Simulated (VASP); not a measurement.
Runs of VASP 6.6.1 on C. The structure is that of space group Cmmm (No. 65), or close to it. The cells are those of the table. 

| cell | gap on the mesh (eV) | pressure (GPa) | largest force (eV/Å) |
| --- | --- | --- | --- |
| a = 4.823, b = 4.823, c = 2.505 Å, angles 90.0, 90.0, 129.9°, 8 atoms | 3.24 | 19.7 | 0.63 |
| a = 4.966, b = 4.966, c = 2.505 Å, angles 90.0, 90.0, 123.3°, 8 atoms | 2.28 | (a) | 1.17 |
| a = 4.727, b = 4.727, c = 2.505 Å, angles 90.0, 90.0, 135.2°, 8 atoms | (c) | 117.8 | 5.65 |
| a = 4.790, b = 4.790, c = 2.505 Å, angles 90.0, 90.0, 131.6°, 8 atoms | (d) | 44.0 | 1.68 |
| a = 4.928, b = 4.928, c = 2.505 Å, angles 90.0, 90.0, 124.9°, 8 atoms | (b) | -23.5 | 0.61 |
| a = 4.892, b = 4.892, c = 2.505 Å, angles 90.0, 90.0, 126.5°, 8 atoms | 3.72 | -13.0 | 0.26 |
| a = 4.758, b = 4.758, c = 2.505 Å, angles 90.0, 90.0, 133.4°, 8 atoms | 2.19 | 76.0 | 3.29 |

Alike in all rows: task single point; level r2SCAN; potentials or basis VASP PAW PBE potentials, release 64 (C); no spin polarisation; k mesh 6 × 6 × 10; cutoff (eV) 520; smearing gaussian 0.05 eV.

Problem. Estimate the missing entries.

Solution. (a) -31.3; (b) 3.27; (c) 1.25; (d) 2.92.

Caveats: the PAW data sets were made with another functional, which shifts forces and pressure a little; the stress differs along the axes, from 2 to 53 GPa (at least some runs); the stress differs along the axes, from -88 to -1 GPa (at least some runs); the stress differs along the axes, from 6 to 337 GPa (at least some runs); the stress differs along the axes, from 3 to 123 GPa (at least some runs); the stress differs along the axes, from -67 to -1 GPa (at least some runs); the stress differs along the axes, from -38 to 0 GPa (at least some runs).

A k mesh can miss the band edges.

Time and hardware: 7 timed runs behind this (r2SCAN single point; inputs of 8 atoms) needed 2.2 to 3.3 min of wall time each (median 2.8 min), on one MPI rank of Intel Xeon Platinum 8488C (Sapphire Rapids). Launch command: `mpirun -np 1 vasp_std > vasp.out`. The hosts were shared with other jobs, which can slow a run.
